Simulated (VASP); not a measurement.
# PtSe2 (P-3m1) in VASP: single point with PBE

Aim: the single point of PtSe2 with PBE.

Everything below comes from runs of VASP 6.6.1. Logs are shortened: lines on timing, memory, paths and dates and some standing lists are left out, and cuts for length are marked.

## (1) The cell of the first run

It takes space group P-3m1 (No. 164, trigonal). The conventional cell has a = 3.729 Å, b = 3.729 Å, c = 5.277 Å, α = 90.00°, β = 90.00°, γ = 120.00°. Pt (site symmetry -3m) has 6 Se at 2.51 Å within 3.3 Å. Se (site symmetry 3m) has 3 Pt at 2.51 Å and 6 Se at 3.37 to 3.44 Å within 3.5 Å.

## (2) Single point, PBE

Input file INCAR:

```
SYSTEM = PtSe2
PREC = Accurate
ENCUT = 500
EDIFF = 1E-6
ISMEAR = -1
SIGMA = 0.02
LREAL = .FALSE.
LASPH = .TRUE.
NELM = 120
ALGO = Normal
ISIF = 2
LWAVE = .FALSE.
LCHARG = .FALSE.
GGA = PE
ISYM = 0
NBANDS = 18
GGA_COMPAT = .FALSE.
```

Input file KPOINTS:

```
Automatic mesh
0
Gamma
  6 6 4
  0.5 0.5 0.5
```

Input file POSCAR:

```
PtSe2
1.0
    3.7286503858      0.0000000000      0.0000000000
   -1.8643251929      3.2291059560      0.0000000000
    0.0000000000      0.0000000000      5.2771564047
Pt Se
1 2
Direct
    0.0000000000      0.0000000000      0.0000000000
    0.3333333333      0.6666666667      0.2462189036
    0.6666666667      0.3333333333      0.7537810964
```

Potentials or basis: VASP PAW PBE potentials, release 64 (Pt, Se).

The run is started by

```sh
cat potpaw_PBE.64/Pt/POTCAR potpaw_PBE.64/Se/POTCAR > POTCAR
mpirun -np 1 vasp_std > vasp.out
```

OUTCAR:

```text
SYSTEM = PtSe2
   PREC = Accurate
   ENCUT = 500
   EDIFF = 1E-6
   ISMEAR = -1
   LREAL = .FALSE.
   LASPH = .TRUE.
   NELM = 120
   ISIF = 2
   GGA = PE
   ISYM = 0

 ion  position               nearest neighbor table
   1  0.000  0.000  0.000-   2 2.51   3 2.51   3 2.51   2 2.51   3 2.51   2 2.51
   2  0.333  0.667  0.246-   1 2.51   1 2.51   1 2.51
   3  0.667  0.333  0.754-   1 2.51   1 2.51   1 2.51

IMPORTANT INFORMATION: All symmetrisations will be switched off!
NOSYMM: (Re-)initialisation of all symmetry stuff for point group C_1.

----------------------------------------------------------------------------------------

                                     Primitive cell

  volume of cell :      63.5381

  direct lattice vectors                    reciprocal lattice vectors
     3.728650386  0.000000000  0.000000000     0.268193554  0.154841621  0.000000000
    -1.864325193  3.229105956  0.000000000     0.000000000  0.309683242  0.000000000
     0.000000000  0.000000000  5.277156405     0.000000000  0.000000000  0.189495994

  length of vectors
     3.728650386  3.728650386  5.277156405     0.309683242  0.309683242  0.189495994

  position of ions in fractional coordinates (direct lattice)
     0.000000000  0.000000000  0.000000000
     0.333333333  0.666666667  0.246218904
     0.666666667  0.333333333  0.753781096

  ion indices of the primitive-cell ions
   primitive index   ion index
                 1           1
                 2           2
                 3           3

----------------------------------------------------------------------------------------

 KPOINTS: Automatic mesh

Automatic generation of k-mesh.
 Grid dimensions read from file:
 generate k-points for:    6    6    4

 Generating k-lattice:

  Cartesian coordinates                     Fractional coordinates (reciprocal lattice)
     0.044698926  0.025806937  0.000000000     0.166666667  0.000000000  0.000000000
     0.000000000  0.051613874  0.000000000     0.000000000  0.166666667  0.000000000
     0.000000000  0.000000000  0.047373999     0.000000000  0.000000000  0.250000000

  Length of vectors
     0.051613874  0.051613874  0.047373999

  Shift w.r.t. Gamma in fractional coordinates (k-lattice)
     0.500000000  0.500000000  0.500000000

 Subroutine IBZKPT returns following result:
 ===========================================

 Found    216 irreducible k-points:

 Following reciprocal coordinates:
            Coordinates               Weight
  0.083333  0.083333  0.125000      2.000000
 -0.083333  0.166667  0.125000      2.000000
 -0.166667  0.083333  0.125000      2.000000
 -0.083333 -0.083333  0.125000      2.000000
  0.083333 -0.166667  0.125000      2.000000
  0.166667 -0.083333  0.125000      2.000000
[... 16 lines left out ...]
  0.083333  0.500000  0.125000      2.000000
  0.500000 -0.416667  0.125000      2.000000
 [... further k-points ...]
   k-points           NKPTS =    216   k-points in BZ     NKDIM =    216   number of bands    NBANDS=     18
   number of dos      NEDOS =    301   number of ions     NIONS =      3
   total plane-waves  NPLWV =  31360
   dimension x,y,z NGX =    28 NGY =   28 NGZ =   40
   dimension x,y,z NGXF=    56 NGYF=   56 NGZF=   80
   ions per type =               1   2
   NGX,Y,Z   is equivalent  to a cutoff of  12.48, 12.48, 12.60 a.u.
   NGXF,Y,Z  is equivalent  to a cutoff of  24.97, 24.97, 25.20 a.u.
 SYSTEM =  PtSe2
   PREC   = accura    normal or accurate (medium, high low for compatibility)
   ISTART =      0    job   : 0-new  1-cont  2-samecut
   ICHARG =      2    charge: 1-file 2-atom 10-const
   ISPIN  =      1    spin polarized calculation?
   LNONCOLLINEAR =      F non collinear calculations
   LSORBIT =      F    spin-orbit coupling
   LASPH  =      T    aspherical Exc in radial PAW
   ENCUT  =  500.0 eV  36.75 Ry    6.06 a.u.   6.80  6.80  9.62*2*pi/ulx,y,z
   NELM   =    120;   NELMIN=  2; NELMDL= -5     # of ELM steps
   EDIFF  = 0.1E-05   stopping-criterion for ELM
   LREAL  =      F    real-space projection
   EDIFFG = 0.1E-04   stopping-criterion for IOM
   NSW    =      0    number of steps for IOM
   IBRION =     -1    ionic relax: 0-MD 1-quasi-New 2-CG
   NFREE  =      0    steps in history (QN), initial steepest desc. (CG)
   ISIF   =      2    stress and relaxation
   ISYM   =      0    0-nonsym 1-usesym 2-fastsym
   POTIM  = 0.5000    time-step for ionic-motion
   TEBEG  =    0.0;   TEEND  =   0.0 temperature during run
   PSTRESS=    0.0 pullay stress
   NELECT =      22.0000    total number of electrons
   NUPDOWN=      -1.0000    fix difference up-down
   EMIN   =  10.00;   EMAX   =-10.00  energy-range for DOS
   EFERMI =   0.00;   METHOD = LEGACY
   ISMEAR =    -1;   SIGMA  =   0.02  broadening in eV -4-tet -1-fermi 0-gaus
   EFERMI_NEDOS =   21; number of points for ismear=-14 and -15
   IALGO  =     38    algorithm
   IMIX   =      4    mixing-type and parameters
     AMIX     =   0.40;   BMIX     =  1.00
     AMIX_MAG =   1.60;   BMIX_MAG =  1.00
  volume/ion in A,a.u.               =      21.18       142.93
  Fermi-wavevector in a.u.,A,eV,Ry     =   1.149576  2.172384 17.980444  1.321525
  Thomas-Fermi vector in A             =   2.286245
   LORBIT       =      0    0 simple, 1 ext, 2 COOP (PROOUT), +10 PAW based schemes
   GGA     = PE    functional components
   LHFCALC =     F    Hartree Fock is set to
   AEXX    =    0.0000 exact exchange contribution
   IVDW    =     0    specifies the selected vdW correction
   LEPSILON=     F    determine dielectric tensor
   LRPA    =     F    only Hartree local field effects (RPA)
 non-spin polarized calculation
  energy-cutoff  :      500.00
  volume of cell :       63.54
 maximum number of plane-waves:      1626
   NGX = 13   NGY = 13   NGZ = 19

 number of electron      21.9999999 magnetization

 Free energy of the ion-electron system (eV)
  ---------------------------------------------------
  ext. energy  EPLUGINS =         0.00000000
  ---------------------------------------------------
  free energy    TOTEN  =       -14.24709998 eV

  energy without entropy =      -14.24667813  energy(sigma->0) =      -14.24688905

 E-fermi :   6.0349     XC(G=0): -10.3845

 val. band max:        5.9887382241   @ k =   0.0833  -0.0833   0.1250
 cond. band min:       6.1051292115   @ k =   0.4167   0.2500   0.1250
 fundamental gap:      0.1163909874
 Fermi energy:         6.0348739257

 k-point     1 :       0.0833    0.0833    0.1250
  band No.  band energies     occupation
      1      -9.1445      2.00000
      2      -7.1067      2.00000
      3      -0.6227      2.00000
      4      -0.1129      2.00000
      5      -0.0351      2.00000
      6       1.7999      2.00000
[... 10 lines left out ...]
     17      14.1396      0.00000
     18      14.8783      0.00000

 k-point     2 :      -0.0833    0.1667    0.1250
  band No.  band energies     occupation
      1      -9.1445      2.00000
      2      -7.1067      2.00000
      3      -0.6227      2.00000
      4      -0.1129      2.00000
      5      -0.0351      2.00000
      6       1.7999      2.00000
[... 10 lines left out ...]
     17      14.1396      0.00000
     18      14.8783      0.00000

 k-point     3 :      -0.1667    0.0833    0.1250
  band No.  band energies     occupation
      1      -9.1445      2.00000
      2      -7.1067      2.00000
      3      -0.6227      2.00000
      4      -0.1129      2.00000
      5      -0.0351      2.00000
      6       1.7999      2.00000
[... 10 lines left out ...]
     17      14.1396      0.00000
     18      14.8783      0.00000

 k-point     4 :      -0.0833   -0.0833    0.1250
  band No.  band energies     occupation
      1      -9.1445      2.00000
      2      -7.1067      2.00000
      3      -0.6227      2.00000
      4      -0.1129      2.00000
      5      -0.0351      2.00000
      6       1.7999      2.00000
[... 10 lines left out ...]
     17      14.1396      0.00000
     18      14.8783      0.00000

 k-point     5 :       0.0833   -0.1667    0.1250
  band No.  band energies     occupation
      1      -9.1445      2.00000
      2      -7.1067      2.00000
      3      -0.6227      2.00000
      4      -0.1129      2.00000
      5      -0.0351      2.00000
      6       1.7999      2.00000
[... 10 lines left out ...]
     17      14.1396      0.00000
     18      14.8783      0.00000

 k-point     6 :       0.1667   -0.0833    0.1250
  band No.  band energies     occupation
      1      -9.1445      2.00000
      2      -7.1067      2.00000
      3      -0.6227      2.00000
      4      -0.1129      2.00000
      5      -0.0351      2.00000
      6       1.7999      2.00000
[... 307 lines left out ...]
 k-point    21 :       0.5000    0.4167    0.1250
  band No.  band energies     occupation
      1      -7.7084      2.00000
      2      -7.5884      2.00000
      3      -1.0431      2.00000
      4       0.2384      2.00000
      5       0.8920      2.00000
      6       1.3439      2.00000
[... 10 lines left out ...]
     17      14.5462      0.00000
     18      15.8254      0.00000

 k-point    22 :      -0.4167   -0.0833    0.1250
  band No.  band energies     occupation
      1      -7.8245      2.00000
      2      -7.4553      2.00000
      3      -1.1155      2.00000
      4       0.1841      2.00000
      5       0.6442      2.00000
      6       1.6574      2.00000
[... 10 lines left out ...]
     17      14.6726      0.00000
     18      16.0812      0.00000

 k-point    23 :       0.0833    0.5000    0.1250
  band No.  band energies     occupation
      1      -7.7084      2.00000
      2      -7.5884      2.00000
      3      -1.0431      2.00000
      4       0.2384      2.00000
      5       0.8920      2.00000
      6       1.3439      2.00000
[... 10 lines left out ...]
     17      14.5462      0.00000
     18      15.8254      0.00000

 k-point    24 :       0.5000   -0.4167    0.1250
  band No.  band energies     occupation
      1      -7.8245      2.00000
      2      -7.4553      2.00000
      3      -1.1155      2.00000
      4       0.1841      2.00000
      5       0.6442      2.00000
      6       1.6574      2.00000
[... 10 lines left out ...]
     17      14.6726      0.00000
     18      16.0812      0.00000

 [... further k-points ...]

------------------------ aborting loop because EDIFF is reached ----------------------------------------

  FORCE on cell =-STRESS in cart. coord.  units (eV):
  Direction    XX          YY          ZZ          XY          YZ          ZX
  --------------------------------------------------------------------------------------
  -------------------------------------------------------------------------------------
  Total        1.7018993      1.7019006      1.0458031      0.0000008     -0.0000007     -0.0000001
  in kB       42.9151383     42.9151703     26.3709977      0.0000209     -0.0000172     -0.0000013
  external PRESSURE =      37.4004355 kB  Pullay stress =       0.0000000 kB

 VOLUME and BASIS-vectors are now :
 -----------------------------------------------------------------------------
  energy-cutoff  :      500.00
  volume of cell :       63.54
      direct lattice vectors                 reciprocal lattice vectors
     3.728650386  0.000000000  0.000000000     0.268193554  0.154841621  0.000000000
    -1.864325193  3.229105956  0.000000000     0.000000000  0.309683242  0.000000000
     0.000000000  0.000000000  5.277156405     0.000000000  0.000000000  0.189495994

 POSITION                                       TOTAL-FORCE (eV/Angst)
 -----------------------------------------------------------------------------------
      0.00000      0.00000      0.00000         0.000000      0.000000     -0.000001
     -0.00000      2.15274      1.29934        -0.000001      0.000000      0.165251
      1.86433      1.07637      3.97782         0.000000     -0.000000     -0.165250
 -----------------------------------------------------------------------------------
    total drift:                                0.000001     -0.000000     -0.000001

  FREE ENERGIE OF THE ION-ELECTRON SYSTEM (eV)
  ---------------------------------------------------
  free  energy   TOTEN  =       -14.2470999780 eV

  energy  without entropy=      -14.2466781315  energy(sigma->0) =      -14.24688905
```

Wall time 1.7 min (1 thread of Intel Xeon (Emerald Rapids), shared host); peak memory 0.36 GiB.

What came out:

- Free energy: -14.2471 eV
- Pressure: 3.7 GPa
- Largest force: 0.165 eV/Å
- Band gap on the k mesh: 0.12 eV (least direct gap 0.88 eV)

Forces in eV/Å, atoms in the order of the input:
```
Pt   0.000  0.000  0.000
Se   0.000  0.000  0.165
Se   0.000  0.000 -0.165
```

Stress tensor (GPa, compression positive):
```
4.29 0.00 0.00
0.00 4.29 0.00
0.00 0.00 2.64
```

Caveat: the cell stands under pressure; spin-orbit coupling is left out, which moves the levels of the heavy elements; a shifted mesh leaves out Γ, where band edges can lie.
